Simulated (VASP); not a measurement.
# Al36O (a cell with a defect) in VASP: settings compared

Al36O (a cell with a defect) is run at these levels: PBE, PBEsol; tasks: single point.

Program: VASP 6.6.1. These are calculated values, not measurements. Logs are shortened: lines on timing, memory, paths and dates and some standing lists are left out, and cuts for length are marked.

### 1 The cell of the first run

The cell holds a defect, 37 atoms: a = 8.568 Å, b = 8.568 Å, c = 11.424 Å, α = 60.00°, β = 60.00°, γ = 60.00°.

### 2 Single point, PBE

INCAR

```
SYSTEM = Al36O
  PREC = Accurate
  ENCUT = 520
  EDIFF = 1E-6
  ISMEAR = 1
  SIGMA = 0.1
  LREAL = Auto
  LASPH = .TRUE.
  NELM = 80
  ALGO = Normal
  ISIF = 2
  LWAVE = .FALSE.
  LCHARG = .TRUE.
  GGA = PE
  LELF = .TRUE.
  LVHAR = .TRUE.
  NBANDS = 81
```

KPOINTS

```
regular mesh
0
G
  2 2 2
  0 0 0
```

POSCAR

```
Al36O
1.0
    0.0000000000      6.0583944000      6.0583944000
    6.0583944000      0.0000000000      6.0583944000
    8.0778592000      8.0778592000      0.0000000000
Al O
36 1
Direct
   -0.0013870290     -0.0019166317      0.0006603137
   -0.0003352977     -0.0008323123      0.2495388605
   -0.0001537361     -0.0006624037      0.5014197752
   -0.0017551905     -0.0022876035      0.7523349221
   -0.0007801308      0.3351155993     -0.0000321943
   -0.0013094481      0.3341940951      0.2513186601
   -0.0019828022      0.3344112530      0.5002465673
   -0.0172654055      0.3373337783      0.7549156512
   -0.0005717526      0.6652235253      0.0017397729
   -0.0012216752      0.6672456966      0.2496586130
   -0.0023196518      0.6683312928      0.4984357337
   -0.0015885377      0.6679253529      0.7518556678
    0.3356310551     -0.0012969084     -0.0000202408
    0.3347233093     -0.0018335470      0.2513310011
    0.3349634234     -0.0025139115      0.5002571220
    0.3378253751     -0.0178155660      0.7549788213
    0.3327240824      0.3322123633      0.0030651618
    0.3322674274      0.3317164786      0.2504579020
    0.3406452158      0.3402519829      0.4847252952
    0.3391712396      0.3386409441      0.7545111975
    0.3332083221      0.6642182625      0.0021933896
    0.3355280324      0.6680338092      0.2470663943
    0.3355640753      0.6664538459      0.4991872579
    0.3340752159      0.6659473671      0.7501311459
    0.6657494519     -0.0010951319      0.0017382487
    0.6677877866     -0.0017624510      0.2496495174
    0.6688052564     -0.0028037733      0.4984369451
    0.6684490327     -0.0021264969      0.7518558725
    0.6647711177      0.3327016726      0.0021641609
    0.6685210690      0.3349941791      0.2470895013
    0.6669594782      0.3350328834      0.4991892483
    0.6664606329      0.3335433502      0.7501317933
    0.6661631535      0.6656434338      0.0007726575
    0.6667685949      0.6662187650      0.2502594869
    0.6666778953      0.6661388508      0.5001351992
    0.6668859884      0.6663864203      0.7497747304
    0.2508734341      0.2503150844      0.6860367863
```

Potentials or basis: VASP PAW PBE potentials, release 64 (Al, O).

Command:

```console
> cat potpaw_PBE.64/Al/POTCAR potpaw_PBE.64/O/POTCAR > POTCAR
> mpirun -np 1 vasp_std > vasp.out
```

OUTCAR:

```text
SYSTEM = Al36O
   PREC = Accurate
   ENCUT = 520
   EDIFF = 1E-6
   ISMEAR = 1
   LREAL = Auto
   LASPH = .TRUE.
   NELM = 80
   ISIF = 2
   GGA = PE

 ion  position               nearest neighbor table
   1  0.999  0.998  0.001-  26 2.84  10 2.84   4 2.84   9 2.84  25 2.84   2 2.85  16 2.86   8 2.86
                            29 2.86  21 2.86   5 2.89  13 2.89
   2  1.000  0.999  0.250-  11 2.84  27 2.84  26 2.85  10 2.85   1 2.85  30 2.86  22 2.86   5 2.86
                            13 2.86   6 2.88  14 2.88   3 2.88
   3  1.000  0.999  0.501-  28 2.85  12 2.85   4 2.85   7 2.86  15 2.86  11 2.86  27 2.86   6 2.86
                            14 2.86  31 2.86  23 2.86   2 2.88
   4  0.998  0.998  0.752-  12 2.83  28 2.83   1 2.84   9 2.85  25 2.85   3 2.85  24 2.86  32 2.86
                            16 2.86   8 2.86   7 2.88  15 2.88
   5  0.999  0.335  1.000-  30 2.83   9 2.84  33 2.84  12 2.84  20 2.86  17 2.86   8 2.86  29 2.86
                             2 2.86   6 2.87  13 2.88   1 2.89
   6  0.999  0.334  0.251-  31 2.84   7 2.84  18 2.84   9 2.84  34 2.84  10 2.84  17 2.85  30 2.85
                             3 2.86   5 2.87   2 2.88  14 2.88
   7  0.998  0.334  0.500-  31 2.84  35 2.84   6 2.84  32 2.85  11 2.85   3 2.86  10 2.86   8 2.86
                            18 2.86  19 2.88   4 2.88  15 2.89
   8  0.983  0.337  0.755-  37 1.88  32 2.75  36 2.76  29 2.78   7 2.86   1 2.86   4 2.86   5 2.86
                            12 2.88  11 2.88  16 3.04  20 3.06  19 3.08
   9  0.999  0.665  0.002-  10 2.84   5 2.84   1 2.84   6 2.84  34 2.84  12 2.85   4 2.85  17 2.85
[... 40 lines left out ...]
                             5 2.86   1 2.86  32 2.87  36 2.87
  30  0.669  0.335  0.247-  19 2.76  33 2.82  29 2.82   5 2.83  34 2.85   6 2.85  22 2.85   2 2.86
                            31 2.87  26 2.87  18 2.88  27 2.88
  31  0.667  0.335  0.499-   6 2.84  23 2.84   7 2.84  34 2.84  35 2.84  32 2.86  19 2.86   3 2.86
                            20 2.86  30 2.87  28 2.89  27 2.89
  32  0.666  0.334  0.750-   8 2.75  20 2.76   7 2.85  24 2.85  36 2.85  35 2.85  28 2.86  31 2.86
                             4 2.86  29 2.87  25 2.87  17 2.87
  33  0.666  0.666  0.001-  22 2.82  30 2.82   5 2.84  13 2.84  28 2.85  12 2.85  29 2.85  21 2.85
                            34 2.86  25 2.86   9 2.86  36 2.86
  34  0.667  0.666  0.250-  31 2.84  23 2.84   6 2.84  14 2.84   9 2.84  25 2.84  26 2.85  10 2.85
                            30 2.85  22 2.85  35 2.85  33 2.86
  35  0.667  0.666  0.500-  11 2.84  27 2.84  15 2.84   7 2.84  23 2.84  31 2.84  32 2.85  24 2.85
                            10 2.85  26 2.85  36 2.85  34 2.85
  36  0.667  0.666  0.750-  16 2.76   8 2.76  24 2.85  32 2.85  11 2.85  27 2.85  35 2.85  28 2.86
                            12 2.86  33 2.86  29 2.87  21 2.87
  37  0.251  0.250  0.686-  20 1.87  16 1.88   8 1.88  19 1.88

  LATTYP: Found a base centered monoclinic cell.
 ALAT       =    14.8399749405
 B/A-ratio  =     0.5773502692
 C/A-ratio  =     0.7698003589
 COS(beta)  =    -0.5773502692

  Lattice vectors:

 A1 = (   0.0000000000,  -6.0583944000,  -6.0583944000)
 A2 = (  -6.0583944000,   0.0000000000,  -6.0583944000)
 A3 = (   8.0778592000,   8.0778592000,   0.0000000000)

Analysis of symmetry for initial positions (statically):
=====================================================================
 Subroutine PRICEL returns:
 Original cell was already a primitive cell.

 Routine SETGRP: Setting up the symmetry group for a
 base centered monoclinic supercell.

 Subroutine GETGRP returns: Found  1 space group operations
 (whereof  1 operations were pure point group operations)
 out of a pool of  4 trial point group operations.

The static configuration has the point symmetry C_1 .

Analysis of symmetry for dynamics (positions and initial velocities):
=====================================================================
 Subroutine PRICEL returns:
 Original cell was already a primitive cell.

 Routine SETGRP: Setting up the symmetry group for a
 base centered monoclinic supercell.

 Subroutine GETGRP returns: Found  1 space group operations
 (whereof  1 operations were pure point group operations)
 out of a pool of  4 trial point group operations.

The dynamic configuration has the point symmetry C_1 .

 Subroutine INISYM returns: Found  1 space group operations
 (whereof  1 operations are pure point group operations),
 and found     1 'primitive' translations

----------------------------------------------------------------------------------------

                                     Primitive cell

  volume of cell :     592.9818

  direct lattice vectors                    reciprocal lattice vectors
     0.000000000  6.058394400  6.058394400    -0.082530117  0.082530117  0.082530117
     6.058394400  0.000000000  6.058394400     0.082530117 -0.082530117  0.082530117
[... 82 lines left out ...]
                37          37

----------------------------------------------------------------------------------------

 KPOINTS: regular mesh

Automatic generation of k-mesh.
 Grid dimensions read from file:
 generate k-points for:    2    2    2

 Generating k-lattice:

  Cartesian coordinates                     Fractional coordinates (reciprocal lattice)
    -0.041265059  0.041265059  0.041265059     0.500000000  0.000000000  0.000000000
     0.041265059 -0.041265059  0.041265059     0.000000000  0.500000000  0.000000000
     0.030948794  0.030948794 -0.030948794     0.000000000  0.000000000  0.500000000

  Length of vectors
     0.071473178  0.071473178  0.053604884

  Shift w.r.t. Gamma in fractional coordinates (k-lattice)
     0.000000000  0.000000000  0.000000000

 Subroutine IBZKPT returns following result:
 ===========================================

 Found      8 irreducible k-points:

 Following reciprocal coordinates:
            Coordinates               Weight
  0.000000  0.000000  0.000000      1.000000
  0.500000  0.000000  0.000000      1.000000
  0.000000  0.500000  0.000000      1.000000
  0.500000  0.500000  0.000000      1.000000
  0.000000  0.000000  0.500000      1.000000
  0.500000  0.000000  0.500000      1.000000
  0.000000  0.500000  0.500000      1.000000
  0.500000  0.500000  0.500000      1.000000
   k-points           NKPTS =      8   k-points in BZ     NKDIM =      8   number of bands    NBANDS=     81
   number of dos      NEDOS =    301   number of ions     NIONS =     37
   total plane-waves  NPLWV = 368640
   dimension x,y,z NGX =    64 NGY =   64 NGZ =   90
   dimension x,y,z NGXF=   128 NGYF=  128 NGZF=  180
   ions per type =              36   1
   NGX,Y,Z   is equivalent  to a cutoff of  12.42, 12.42, 13.10 a.u.
   NGXF,Y,Z  is equivalent  to a cutoff of  24.84, 24.84, 26.19 a.u.
 SYSTEM =  Al36O
   PREC   = accura    normal or accurate (medium, high low for compatibility)
   ISTART =      0    job   : 0-new  1-cont  2-samecut
   ICHARG =      2    charge: 1-file 2-atom 10-const
   ISPIN  =      1    spin polarized calculation?
   LNONCOLLINEAR =      F non collinear calculations
   LSORBIT =      F    spin-orbit coupling
   LASPH  =      T    aspherical Exc in radial PAW
   ENCUT  =  520.0 eV  38.22 Ry    6.18 a.u.  15.93 15.93 21.24*2*pi/ulx,y,z
   NELM   =     80;   NELMIN=  2; NELMDL= -5     # of ELM steps
   EDIFF  = 0.1E-05   stopping-criterion for ELM
   LREAL  =      T    real-space projection
   EDIFFG = 0.1E-04   stopping-criterion for IOM
   NSW    =      0    number of steps for IOM
   IBRION =     -1    ionic relax: 0-MD 1-quasi-New 2-CG
   NFREE  =      0    steps in history (QN), initial steepest desc. (CG)
   ISIF   =      2    stress and relaxation
   ISYM   =      2    0-nonsym 1-usesym 2-fastsym
   POTIM  = 0.5000    time-step for ionic-motion
   TEBEG  =    0.0;   TEEND  =   0.0 temperature during run
   PSTRESS=    0.0 pullay stress
   NELECT =     114.0000    total number of electrons
   NUPDOWN=      -1.0000    fix difference up-down
   EMIN   =  10.00;   EMAX   =-10.00  energy-range for DOS
   EFERMI =   0.00;   METHOD = LEGACY
   ISMEAR =     1;   SIGMA  =   0.10  broadening in eV -4-tet -1-fermi 0-gaus
   EFERMI_NEDOS =   21; number of points for ismear=-14 and -15
   IALGO  =     38    algorithm
   IMIX   =      4    mixing-type and parameters
     AMIX     =   0.40;   BMIX     =  1.00
     AMIX_MAG =   1.60;   BMIX_MAG =  1.00
  volume/ion in A,a.u.               =      16.03       108.15
  Fermi-wavevector in a.u.,A,eV,Ry     =   0.944850  1.785507 12.146474  0.892741
  Thomas-Fermi vector in A             =   2.072694
   LORBIT       =      0    0 simple, 1 ext, 2 COOP (PROOUT), +10 PAW based schemes
   GGA     = PE    functional components
   LHFCALC =     F    Hartree Fock is set to
   AEXX    =    0.0000 exact exchange contribution
   IVDW    =     0    specifies the selected vdW correction
   LEPSILON=     F    determine dielectric tensor
   LRPA    =     F    only Hartree local field effects (RPA)
 non-spin polarized calculation
 Methfessel and Paxton  Order N= 1 SIGMA  =   0.10
  energy-cutoff  :      520.00
  volume of cell :      592.98
 maximum number of plane-waves:     15989
 NGX is ok and might be reduce to    64

 number of electron     114.0000003 magnetization

 Free energy of the ion-electron system (eV)
  ---------------------------------------------------
  ext. energy  EPLUGINS =         0.00000000
  ---------------------------------------------------
  free energy    TOTEN  =      -144.67735636 eV

  energy without entropy =     -144.67397225  energy(sigma->0) =     -144.67622832

 E-fermi :   8.2410     XC(G=0): -10.2587

 val. band max:        8.2024748074   @ k =   0.0000   0.5000   0.0000
 cond. band min:       8.2549782684   @ k =   0.5000   0.5000   0.5000
 fundamental gap:      0.0525034609
 Fermi energy:         8.2410192302

 k-point     1 :       0.0000    0.0000    0.0000
  band No.  band energies     occupation
      1     -13.2106      2.00000
      2      -2.9483      2.00000
      3      -1.5305      2.00000
      4      -1.2458      2.00000
      5      -0.8666      2.00000
      6      -0.7761      2.00000
[... 565 lines left out ...]
     68       9.8014     -0.00000
     69      10.0304     -0.00000
 [bands above 69 left out]

------------------------ aborting loop because EDIFF is reached ----------------------------------------

  FORCE on cell =-STRESS in cart. coord.  units (eV):
  Direction    XX          YY          ZZ          XY          YZ          ZX
  --------------------------------------------------------------------------------------
  -------------------------------------------------------------------------------------
  Total        4.7300677      4.7361985      5.6488059      5.0671198      0.0369867      0.0365183
  in kB       12.7801685     12.7967333     15.2625071     13.6908494      0.0999344      0.0986689
  external PRESSURE =      13.6131363 kB  Pullay stress =       0.0000000 kB

 VOLUME and BASIS-vectors are now :
 -----------------------------------------------------------------------------
  energy-cutoff  :      520.00
  volume of cell :      592.98
      direct lattice vectors                 reciprocal lattice vectors
     0.000000000  6.058394400  6.058394400    -0.082530117  0.082530117  0.082530117
     6.058394400  0.000000000  6.058394400     0.082530117 -0.082530117  0.082530117
     8.077859200  8.077859200  0.000000000     0.061897588  0.061897588 -0.061897588

 POSITION                                       TOTAL-FORCE (eV/Angst)
 -----------------------------------------------------------------------------------
      6.05212      6.05533     12.09677         0.001630      0.000454     -0.003187
      8.06909      8.07210     12.10971        -0.002111     -0.001823      0.001451
     10.10478     10.10786     12.11184        -0.000284     -0.000511     -0.001828
     12.12179     12.12502     12.09230         0.002470      0.002355     -0.000856
     10.10786     14.13127      8.08393        -0.000647     -0.000114     -0.001699
      4.05480      8.08058      8.07514        -0.002064      0.001254      0.003633
[... 29 lines left out ...]
     10.09381     10.09683      8.07749         0.000270      0.001588      0.001268
      7.05822      7.06160      3.03640         0.004306      0.002638     -0.012858
 -----------------------------------------------------------------------------------
    total drift:                                0.006906      0.005607      0.016669

  FREE ENERGIE OF THE ION-ELECTRON SYSTEM (eV)
  ---------------------------------------------------
  free  energy   TOTEN  =      -144.6773563552 eV

  energy  without entropy=     -144.6739722504  energy(sigma->0) =     -144.67622832
```

It took 16 min on 1 thread of Intel Xeon 6975P-C (Granite Rapids), shared host; peak memory 0.82 GiB.

Results:

* Free energy: -144.6774 eV
* Pressure: 1.4 GPa
* Largest force: 0.018 eV/Å
* Band gap on the k mesh: zero (bands 57 and 58 overlap by 0.77 eV)

Forces on the atoms (eV/Å):
```
Al   0.002  0.000 -0.003
Al  -0.002 -0.002  0.001
Al   0.000 -0.001 -0.002
Al   0.002  0.002 -0.001
Al  -0.001  0.000 -0.002
Al  -0.002  0.001  0.004
Al  -0.001  0.001 -0.001
Al   0.005 -0.007  0.001
Al   0.001  0.002  0.000
Al  -0.003 -0.002 -0.002
Al   0.001  0.001  0.001
Al  -0.001  0.000  0.000
Al   0.000 -0.001 -0.001
Al   0.001 -0.003  0.003
Al   0.002 -0.002 -0.001
Al  -0.007  0.003  0.002
Al   0.003  0.004 -0.002
Al  -0.001  0.000 -0.003
Al  -0.011 -0.009  0.010
Al   0.002  0.002  0.012
Al   0.003  0.000 -0.003
Al   0.002 -0.002 -0.001
Al   0.000 -0.003 -0.001
Al   0.001 -0.002  0.000
Al   0.000  0.002  0.000
Al  -0.001 -0.004 -0.001
Al   0.002  0.002  0.002
Al   0.001  0.000 -0.001
Al   0.002  0.003 -0.003
Al  -0.002  0.002 -0.002
Al  -0.004  0.000 -0.001
Al  -0.001  0.002  0.001
Al   0.001  0.001  0.001
Al   0.001  0.000  0.004
Al   0.001  0.001  0.003
Al   0.000  0.002  0.001
O    0.004  0.003 -0.013
```

Stress tensor (GPa, compression positive):
```
1.28 1.37 0.01
1.37 1.28 0.01
0.01 0.01 1.53
```

Levels at points of the mesh, in eV from the Fermi level:
```tsv
k point	band 54	band 55	band 56	band 57	band 58	band 59
(0.00, 0.00, 0.00)	-0.90	-0.65	-0.61	-0.09	0.24	0.28
(0.50, 0.00, 0.00)	-0.70	-0.63	-0.41	-0.05	-0.04	0.50
(0.00, 0.50, 0.00)	-0.70	-0.63	-0.41	-0.05	-0.04	0.50
(0.50, 0.50, 0.00)	-0.74	-0.50	-0.27	0.14	0.20	0.39
(0.00, 0.00, 0.50)	-0.92	-0.80	-0.73	-0.71	-0.49	-0.47
(0.50, 0.00, 0.50)	-0.75	-0.31	-0.14	0.28	0.44	0.47
(0.00, 0.50, 0.50)	-0.75	-0.31	-0.14	0.28	0.44	0.47
(0.50, 0.50, 0.50)	-0.40	-0.36	0.01	0.27	0.36	0.61
```

Caveat: the k points lie up to 0.45 Å⁻¹ apart, too coarse for converged energies and pressures of a metal.

(Part 1 of 2 ends here.)

The gap in the log of VASP goes by the Fermi energy; the results here count the filled bands.